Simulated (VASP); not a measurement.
# Au (Cmcm) in VASP: a series of runs

Runs on Au. Level: PBE. Tasks: single point.

Program: VASP 6.6.1. These are calculated values, not measurements. Logs are shortened: lines on timing, memory, paths and dates and some standing lists are left out, and cuts for length are marked.

### Step 1. The cell of the first run

The structure is orthorhombic, space group Cmcm (No. 63). Conventional cell: a = 2.765 Å, b = 5.008 Å, c = 4.793 Å, α = 90.00°, β = 90.00°, γ = 90.00°. Au (site symmetry m2m) has 12 Au at 2.76 to 2.91 Å within 3.6 Å.

### Step 2. Single point, PBE

INCAR reads:

```
PREC = Accurate
ENCUT = 500
EDIFF = 1E-6
ISMEAR = -1
SIGMA = 0.05
LREAL = False
LASPH = True
NELM = 120
ALGO = Normal
ISIF = 2
LWAVE = False
LCHARG = True
GGA = PE
LELF = True
LVHAR = True
NBANDS = 18
GGA_COMPAT = False
```

KPOINTS reads:

```
regular mesh
0
Gamma
  20 20 11
```

POSCAR reads:

```
Au
1.0
    1.3824996368     -2.5037564861      0.0000000000
    1.3824996368      2.5037564861      0.0000000000
    0.0000000000      0.0000000000      4.7932809775
Au
2
Direct
    0.3346720300      0.6653279700      0.2500000000
    0.6653279700      0.3346720300      0.7500000000
```

Potentials or basis: VASP PAW PBE potentials, release 64 (Au).

Launch:

```bash
$ cat potpaw_PBE.64/Au/POTCAR > POTCAR
$ mpirun -np 1 vasp_std > vasp.out
```

OUTCAR:

```text
PREC = Accurate
   ENCUT = 500
   EDIFF = 1E-6
   ISMEAR = -1
   LREAL = False
   LASPH = True
   NELM = 120
   ISIF = 2
   GGA = PE

 ion  position               nearest neighbor table
   1  0.335  0.665  0.250-   2 2.89   2 2.89   2 2.89   2 2.89   2 2.91   2 2.91
   2  0.665  0.335  0.750-   1 2.89   1 2.89   1 2.89   1 2.89   1 2.91   1 2.91

  LATTYP: Found a base centered orthorhombic cell.
 ALAT       =     2.7649992736
 B/A-ratio  =     1.8110359088
 C/A-ratio  =     1.7335559627

  Lattice vectors:

 A1 = (   1.3824996368,  -2.5037564861,   0.0000000000)
 A2 = (   1.3824996368,   2.5037564861,   0.0000000000)
 A3 = (   0.0000000000,   0.0000000000,   4.7932809775)

Analysis of symmetry for initial positions (statically):
=====================================================================
 Subroutine PRICEL returns:
 Original cell was already a primitive cell.

 Routine SETGRP: Setting up the symmetry group for a
 base centered orthorhombic supercell.

 Subroutine GETGRP returns: Found  8 space group operations
 (whereof  4 operations were pure point group operations)
 out of a pool of  8 trial point group operations.

The static configuration has the point symmetry C_2h.
 The point group associated with its full space group is D_2h.

Analysis of symmetry for dynamics (positions and initial velocities):
=====================================================================
 Subroutine PRICEL returns:
 Original cell was already a primitive cell.

 Routine SETGRP: Setting up the symmetry group for a
 base centered orthorhombic supercell.

 Subroutine GETGRP returns: Found  8 space group operations
 (whereof  4 operations were pure point group operations)
 out of a pool of  8 trial point group operations.

The dynamic configuration has the point symmetry C_2h.
 The point group associated with its full space group is D_2h.

 Subroutine INISYM returns: Found  8 space group operations
 (whereof  4 operations are pure point group operations),
 and found     1 'primitive' translations

----------------------------------------------------------------------------------------

                                     Primitive cell

  volume of cell :      33.1833

  direct lattice vectors                    reciprocal lattice vectors
     1.382499637 -2.503756486  0.000000000     0.361663748 -0.199699932  0.000000000
     1.382499637  2.503756486  0.000000000     0.361663748  0.199699932  0.000000000
     0.000000000  0.000000000  4.793280978     0.000000000  0.000000000  0.208625366

  length of vectors
     2.860087724  2.860087724  4.793280978     0.413135243  0.413135243  0.208625366

  position of ions in fractional coordinates (direct lattice)
     0.334672030  0.665327970  0.250000000
     0.665327970  0.334672030  0.750000000

  ion indices of the primitive-cell ions
   primitive index   ion index
                 1           1
                 2           2

----------------------------------------------------------------------------------------

 KPOINTS: regular mesh

Automatic generation of k-mesh.
 Grid dimensions read from file:
 generate k-points for:   20   20   11

 Generating k-lattice:

  Cartesian coordinates                     Fractional coordinates (reciprocal lattice)
     0.018083187 -0.009984997  0.000000000     0.050000000 -0.000000000  0.000000000
     0.018083187  0.009984997  0.000000000    -0.000000000  0.050000000  0.000000000
     0.000000000  0.000000000  0.018965942     0.000000000  0.000000000  0.090909091

  Length of vectors
     0.020656762  0.020656762  0.018965942

  Shift w.r.t. Gamma in fractional coordinates (k-lattice)
     0.000000000  0.000000000  0.000000000

 Subroutine IBZKPT returns following result:
 ===========================================

 Found    666 irreducible k-points:

 Following reciprocal coordinates:
            Coordinates               Weight
  0.000000  0.000000  0.000000      1.000000
  0.050000  0.000000  0.000000      4.000000
  0.100000  0.000000  0.000000      4.000000
  0.150000  0.000000  0.000000      4.000000
  0.200000  0.000000  0.000000      4.000000
  0.250000  0.000000  0.000000      4.000000
[... 16 lines left out ...]
 -0.400000  0.050000  0.000000      4.000000
 -0.350000  0.050000  0.000000      4.000000
 [... further k-points ...]
   k-points           NKPTS =    666   k-points in BZ     NKDIM =    666   number of bands    NBANDS=     18
   number of dos      NEDOS =    301   number of ions     NIONS =      2
   total plane-waves  NPLWV =  20736
   dimension x,y,z NGX =    24 NGY =   24 NGZ =   36
   dimension x,y,z NGXF=    48 NGYF=   48 NGZF=   72
   ions per type =               2
   NGX,Y,Z   is equivalent  to a cutoff of  13.95, 13.95, 12.49 a.u.
   NGXF,Y,Z  is equivalent  to a cutoff of  27.90, 27.90, 24.97 a.u.
 SYSTEM =  unknown system
   PREC   = accura    normal or accurate (medium, high low for compatibility)
   ISTART =      0    job   : 0-new  1-cont  2-samecut
   ICHARG =      2    charge: 1-file 2-atom 10-const
   ISPIN  =      1    spin polarized calculation?
   LNONCOLLINEAR =      F non collinear calculations
   LSORBIT =      F    spin-orbit coupling
   LASPH  =      T    aspherical Exc in radial PAW
   ENCUT  =  500.0 eV  36.75 Ry    6.06 a.u.   5.21  5.21  8.74*2*pi/ulx,y,z
   NELM   =    120;   NELMIN=  2; NELMDL= -5     # of ELM steps
   EDIFF  = 0.1E-05   stopping-criterion for ELM
   LREAL  =      F    real-space projection
   EDIFFG = 0.1E-04   stopping-criterion for IOM
   NSW    =      0    number of steps for IOM
   IBRION =     -1    ionic relax: 0-MD 1-quasi-New 2-CG
   NFREE  =      0    steps in history (QN), initial steepest desc. (CG)
   ISIF   =      2    stress and relaxation
   ISYM   =      2    0-nonsym 1-usesym 2-fastsym
   POTIM  = 0.5000    time-step for ionic-motion
   TEBEG  =    0.0;   TEEND  =   0.0 temperature during run
   PSTRESS=    0.0 pullay stress
   NELECT =      22.0000    total number of electrons
   NUPDOWN=      -1.0000    fix difference up-down
   EMIN   =  10.00;   EMAX   =-10.00  energy-range for DOS
   EFERMI =   0.00;   METHOD = LEGACY
   ISMEAR =    -1;   SIGMA  =   0.05  broadening in eV -4-tet -1-fermi 0-gaus
   EFERMI_NEDOS =   21; number of points for ismear=-14 and -15
   IALGO  =     38    algorithm
   IMIX   =      4    mixing-type and parameters
     AMIX     =   0.40;   BMIX     =  1.00
     AMIX_MAG =   1.60;   BMIX_MAG =  1.00
  volume/ion in A,a.u.               =      16.59       111.97
  Fermi-wavevector in a.u.,A,eV,Ry     =   1.427499  2.697581 27.725307  2.037753
  Thomas-Fermi vector in A             =   2.547662
   LORBIT       =      0    0 simple, 1 ext, 2 COOP (PROOUT), +10 PAW based schemes
   GGA     = PE    functional components
   LHFCALC =     F    Hartree Fock is set to
   AEXX    =    0.0000 exact exchange contribution
   IVDW    =     0    specifies the selected vdW correction
   LEPSILON=     F    determine dielectric tensor
   LRPA    =     F    only Hartree local field effects (RPA)
 non-spin polarized calculation
  energy-cutoff  :      500.00
  volume of cell :       33.18
 maximum number of plane-waves:       857
 NGX is ok and might be reduce to    24

 number of electron      22.0000004 magnetization

 Free energy of the ion-electron system (eV)
  ---------------------------------------------------
  ext. energy  EPLUGINS =         0.00000000
  ---------------------------------------------------
  free energy    TOTEN  =        -6.30765593 eV

  energy without entropy =       -6.30295687  energy(sigma->0) =       -6.30530640

 E-fermi :   9.9281     XC(G=0): -12.8761

 val. band max:        9.9225271422   @ k =  -0.4500   0.3500   0.4545
 cond. band min:       9.9331278224   @ k =   0.5000   0.2500   0.2727
 fundamental gap:      0.0106006802
 Fermi energy:         9.9281146890

 k-point     1 :       0.0000    0.0000    0.0000
  band No.  band energies     occupation
      1      -0.2181      2.00000
      2       2.2368      2.00000
      3       4.8115      2.00000
      4       4.8729      2.00000
      5       5.2448      2.00000
      6       5.5082      2.00000
[... 10 lines left out ...]
     17      28.4450      0.00000
     18      29.4333      0.00000

 k-point     2 :       0.0500    0.0000    0.0000
  band No.  band energies     occupation
      1      -0.1329      2.00000
      2       2.3106      2.00000
      3       4.7941      2.00000
      4       4.9472      2.00000
      5       5.2737      2.00000
      6       5.5060      2.00000
[... 10 lines left out ...]
     17      28.0086      0.00000
     18      28.7928      0.00000

 k-point     3 :       0.1000    0.0000    0.0000
  band No.  band energies     occupation
      1       0.1182      2.00000
      2       2.5218      2.00000
      3       4.7567      2.00000
      4       5.1212      2.00000
      5       5.3289      2.00000
      6       5.5293      2.00000
[... 10 lines left out ...]
     17      27.2864      0.00000
     18      28.0404      0.00000

 k-point     4 :       0.1500    0.0000    0.0000
  band No.  band energies     occupation
      1       0.5200      2.00000
      2       2.8327      2.00000
      3       4.6720      2.00000
      4       5.2670      2.00000
      5       5.4030      2.00000
      6       5.5470      2.00000
[... 375 lines left out ...]
      4       5.1715      2.00000
      5       5.4263      2.00000
      6       5.5501      2.00000
[... 10 lines left out ...]
     17      22.5131      0.00000
     18      24.8657      0.00000

 k-point    23 :      -0.4000    0.0500    0.0000
  band No.  band energies     occupation
      1       2.7324      2.00000
      2       3.0959      2.00000
      3       3.6430      2.00000
      4       5.2535      2.00000
      5       5.2629      2.00000
      6       5.5171      2.00000
[... 10 lines left out ...]
     17      23.2570      0.00000
     18      25.3577      0.00000

 k-point    24 :      -0.3500    0.0500    0.0000
  band No.  band energies     occupation
      1       2.4352      2.00000
      2       3.2425      2.00000
      3       3.9295      2.00000
      4       4.9569      2.00000
      5       5.3059      2.00000
      6       5.3681      2.00000
[... 10 lines left out ...]
     17      24.0843      0.00000
     18      26.0546      0.00000

 [... further k-points ...]

------------------------ aborting loop because EDIFF is reached ----------------------------------------

  FORCE on cell =-STRESS in cart. coord.  units (eV):
  Direction    XX          YY          ZZ          XY          YZ          ZX
  --------------------------------------------------------------------------------------
  -------------------------------------------------------------------------------------
  Total        3.5978957      2.7831410      2.5340905      0.0000000      0.0000000      0.0000000
  in kB      173.7157340    134.3772662    122.3524608      0.0000000      0.0000000      0.0000000
  external PRESSURE =     143.4818203 kB  Pullay stress =       0.0000000 kB

 VOLUME and BASIS-vectors are now :
 -----------------------------------------------------------------------------
  energy-cutoff  :      500.00
  volume of cell :       33.18
      direct lattice vectors                 reciprocal lattice vectors
     1.382499637 -2.503756486  0.000000000     0.361663748 -0.199699932  0.000000000
     1.382499637  2.503756486  0.000000000     0.361663748  0.199699932  0.000000000
     0.000000000  0.000000000  4.793280978     0.000000000  0.000000000  0.208625366

 POSITION                                       TOTAL-FORCE (eV/Angst)
 -----------------------------------------------------------------------------------
      1.38250      0.82788      1.19832         0.000000     -0.034283     -0.000000
      1.38250     -0.82788      3.59496         0.000000      0.034283      0.000000
 -----------------------------------------------------------------------------------
    total drift:                               -0.000000     -0.000000     -0.000000

  FREE ENERGIE OF THE ION-ELECTRON SYSTEM (eV)
  ---------------------------------------------------
  free  energy   TOTEN  =        -6.3076559347 eV

  energy  without entropy=       -6.3029568686  energy(sigma->0) =       -6.30530640
```

Run time: 6.9 min. Hardware: 1 thread of Oxide Virtual Turin-like, shared host; peak memory 0.37 GiB.

What came out:

- Free energy: -6.3077 eV
- Pressure: 14.3 GPa
- Largest force: 0.034 eV/Å
- Band gap on the k mesh: zero (bands 11 and 12 overlap by 6.39 eV)

Forces in eV/Å, atoms in the order of the input:
```
Au   0.000 -0.034  0.000
Au   0.000  0.034  0.000
```

Stress tensor (GPa, compression positive):
```
17.37  0.00  0.00
 0.00 13.44  0.00
 0.00  0.00 12.24
```

Caveat: the stress differs along the axes, from 12 to 17 GPa; spin-orbit coupling is left out, which moves the levels of the heavy elements.

### Step 3. Single point, PBE

This run uses another cell than the first one, of 17.12 Å³/atom.

INCAR reads:

```
SYSTEM = Au
PREC = Accurate
ENCUT = 500
EDIFF = 1E-6
ISMEAR = -1
SIGMA = 0.05
LREAL = .False.
LASPH = .True.
NELM = 120
ALGO = Normal
ISIF = 2
LWAVE = .False.
LCHARG = .True.
GGA = PE
LELF = .True.
LVHAR = .True.
NBANDS = 18
GGA_COMPAT = .False.
```

KPOINTS reads:

```
Automatic mesh
0
Gamma
  20 20 11
  0 0 0
```

POSCAR reads:

```
Au
1.0
    1.3970533341     -2.5301137544      0.0000000000
    1.3970533341      2.5301137544      0.0000000000
    0.0000000000      0.0000000000      4.8437402749
Au
2
Direct
    0.3346720300      0.6653279700      0.2500000000
    0.6653279700      0.3346720300      0.7500000000
```

Potentials or basis: VASP PAW PBE potentials, release 64 (Au).

Launch:

```bash
$ cat potpaw_PBE.64/Au/POTCAR > POTCAR
$ mpirun -np 1 vasp_std > vasp.out
```

OUTCAR:

```text
SYSTEM = Au
   PREC = Accurate
   ENCUT = 500
   EDIFF = 1E-6
   ISMEAR = -1
   LREAL = .False.
   LASPH = .True.
   NELM = 120
   ISIF = 2
   GGA = PE

 ion  position               nearest neighbor table
   1  0.335  0.665  0.250-   2 2.92   2 2.92   2 2.92   2 2.92   2 2.94   2 2.94
   2  0.665  0.335  0.750-   1 2.92   1 2.92   1 2.92   1 2.92   1 2.94   1 2.94

  LATTYP: Found a base centered orthorhombic cell.
 ALAT       =     2.7941066682
 B/A-ratio  =     1.8110359087
 C/A-ratio  =     1.7335559626

  Lattice vectors:

 A1 = (   1.3970533341,  -2.5301137544,   0.0000000000)
 A2 = (   1.3970533341,   2.5301137544,   0.0000000000)
 A3 = (   0.0000000000,   0.0000000000,   4.8437402749)

Analysis of symmetry for initial positions (statically):
=====================================================================
 Subroutine PRICEL returns:
 Original cell was already a primitive cell.

 Routine SETGRP: Setting up the symmetry group for a
 base centered orthorhombic supercell.

 Subroutine GETGRP returns: Found  8 space group operations
 (whereof  4 operations were pure point group operations)
[... 163 lines left out ...]

  energy without entropy =       -6.37742109  energy(sigma->0) =       -6.37968621

 E-fermi :   9.3999     XC(G=0): -12.6868

 val. band max:        9.3899675141   @ k =   0.5000   0.5000   0.4545
 cond. band min:       9.4007514615   @ k =  -0.4500   0.3500   0.4545
 fundamental gap:      0.0107839474
 Fermi energy:         9.3998607684

 k-point     1 :       0.0000    0.0000    0.0000
  band No.  band energies     occupation
      1      -0.4127      2.00000
      2       1.9999      2.00000
      3       4.4675      2.00000
      4       4.5261      2.00000
      5       4.8778      2.00000
      6       5.1306      2.00000
[... 481 lines left out ...]
      5       4.9418      2.00000
      6       5.0002      2.00000
[... 10 lines left out ...]
     17      23.4563      0.00000
     18      25.3456      0.00000

 [... further k-points ...]

------------------------ aborting loop because EDIFF is reached ----------------------------------------

  FORCE on cell =-STRESS in cart. coord.  units (eV):
  Direction    XX          YY          ZZ          XY          YZ          ZX
  --------------------------------------------------------------------------------------
  -------------------------------------------------------------------------------------
  Total        2.2177081      1.5719175      1.3890158      0.0000000      0.0000000      0.0000000
  in kB      103.7650491     73.5489442     64.9911022      0.0000000      0.0000000      0.0000000
  external PRESSURE =      80.7683652 kB  Pullay stress =       0.0000000 kB

 VOLUME and BASIS-vectors are now :
 -----------------------------------------------------------------------------
  energy-cutoff  :      500.00
  volume of cell :       34.24
      direct lattice vectors                 reciprocal lattice vectors
     1.397053334 -2.530113754  0.000000000     0.357896143 -0.197619573  0.000000000
     1.397053334  2.530113754  0.000000000     0.357896143  0.197619573  0.000000000
     0.000000000  0.000000000  4.843740275     0.000000000  0.000000000  0.206452027

 POSITION                                       TOTAL-FORCE (eV/Angst)
 -----------------------------------------------------------------------------------
      1.39705      0.83660      1.21094         0.000000     -0.024435      0.000000
      1.39705     -0.83660      3.63281         0.000000      0.024435      0.000000
 -----------------------------------------------------------------------------------
    total drift:                               -0.000000     -0.000000     -0.000000

  FREE ENERGIE OF THE ION-ELECTRON SYSTEM (eV)
  ---------------------------------------------------
  free  energy   TOTEN  =        -6.3819513335 eV

  energy  without entropy=       -6.3774210861  energy(sigma->0) =       -6.37968621
```

OSZICAR:

```text
N       E                     dE             d eps       ncg     rms          rms(c)
DAV:   1     0.121364480177E+03    0.12136E+03   -0.11484E+04 24018   0.115E+03
DAV:   2    -0.487362639256E+01   -0.12624E+03   -0.12056E+03 25394   0.258E+02
DAV:   3    -0.690932549132E+01   -0.20357E+01   -0.20245E+01 28102   0.332E+01
DAV:   4    -0.691798049161E+01   -0.86550E-02   -0.86540E-02 26518   0.228E+00
DAV:   5    -0.691805845870E+01   -0.77967E-04   -0.77968E-04 26610   0.230E-01    0.131E+01
DAV:   6    -0.642327251156E+01    0.49479E+00   -0.90634E-01 24862   0.880E+00    0.836E+00
DAV:   7    -0.638659189798E+01    0.36681E-01   -0.11345E-01 26308   0.310E+00    0.328E+00
DAV:   8    -0.638196300735E+01    0.46289E-02   -0.10705E-02 24976   0.859E-01    0.366E-01
DAV:   9    -0.638193794418E+01    0.25063E-04   -0.43582E-05 27052   0.568E-02    0.284E-02
DAV:  10    -0.638195141232E+01   -0.13468E-04   -0.58001E-06 26476   0.233E-02    0.298E-03
DAV:  11    -0.638195133347E+01    0.78852E-07   -0.21027E-07 13648   0.371E-03
   1 F= -.63819513E+01 E0= -.63796862E+01  d E =-.453025E-02
```

Run time: 5.7 min. Hardware: 1 thread of Oxide Virtual Turin-like, shared host; peak memory 0.38 GiB.

What came out:

```yaml
Free_energy: -6.3820 eV
Pressure: 8.1 GPa
Largest_force: 0.024 eV/Å
Band_gap_on_the_k_mesh: zero (bands 11 and 12 overlap by 6.22 eV)
```

Forces on the atoms (eV/Å):
```
Au   0.000 -0.024  0.000
Au   0.000  0.024  0.000
```

Levels at points of the mesh, in eV from the Fermi level:
| k point | band 8 | band 9 | band 10 | band 11 | band 12 | band 13 | band 14 | band 15 |
| --- | --- | --- | --- | --- | --- | --- | --- | --- |
| (0.00, 0.00, 0.00) | -3.61 | -3.43 | -2.25 | -2.17 | -1.20 | 2.53 | 14.54 | 15.54 |
| (0.50, 0.00, 0.00) | -2.03 | -1.84 | -1.68 | 0.50 | 1.80 | 5.84 | 7.33 | 7.48 |
| (0.50, 0.50, 0.00) | -1.94 | -1.92 | -1.74 | 0.21 | 1.31 | 5.43 | 6.97 | 7.00 |

Caveat: the cell stands under pressure; spin-orbit coupling is left out, which moves the levels of the heavy elements.

(Part 1 of 2 ends here.)
